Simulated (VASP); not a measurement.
**ZrSn2S3: single point with PBE**

The system is ZrSn2S3.

```
CELL_PARAMETERS angstrom
-2.87526 2.87526 4.70019
2.87526 -2.87526 4.70019
2.87526 2.87526 -4.70019
ATOMIC_POSITIONS crystal
Zr 0.50000 0.50000 0.00000
Sn 0.75000 0.25000 0.50000
Sn 0.25000 0.75000 0.50000
S 0.24109 0.24109 0.00000
S 0.75891 0.75891 0.00000
S 0.00000 0.00000 0.00000
```

The cell was generated, and may not be a known phase.

```
Program                : VASP 6.6.1
Task                   : single point
Functional             : PBE
Potentials or basis    : VASP PAW PBE potentials, release 64 (Zr_sv, Sn_d, S)
Cutoff                 : 520 eV
k mesh                 : 4 × 4 × 4
Occupations            : gaussian, width 0.1 eV
Spin                   : no spin polarisation
Dipole correction      : no
Further INCAR settings : ALGO = Normal; EDIFF = 1e-06; NBANDS = 38
```

| Property | Result |
| --- | --- |
| Pressure | 0.0 GPa |
| Band gap on the k mesh | zero (bands 29 and 30 overlap by 0.50 eV) |

Levels at points of the mesh, in eV from the Fermi level:
```
           k point  band 25  band 26  band 27  band 28  band 29  band 30  band 31  band 32  band 33  band 34
(0.00, 0.00, 0.00)    -3.95    -2.29    -2.29    -1.55     0.07     0.82     0.83     0.83     0.83     2.47
(0.50, 0.00, 0.00)    -2.56    -2.46    -2.24    -0.48    -0.43     0.24     0.62     0.65     0.89     1.03
(0.50, 0.50, 0.00)    -2.39    -1.44    -1.11    -0.98    -0.96    -0.23     0.09     0.16     0.74     0.96
(0.50, 0.50, 0.50)    -4.23    -2.16    -1.99    -1.99     0.25     0.25     0.38     0.63     1.65     2.43
```

Wall time 67 s on 1 thread of Intel(R) Xeon(R) 6975P-C (Granite Rapids), with other jobs on the host, peak memory 0.34 GiB.

Caveat: spin-orbit coupling is left out, which moves the levels of the heavy elements.
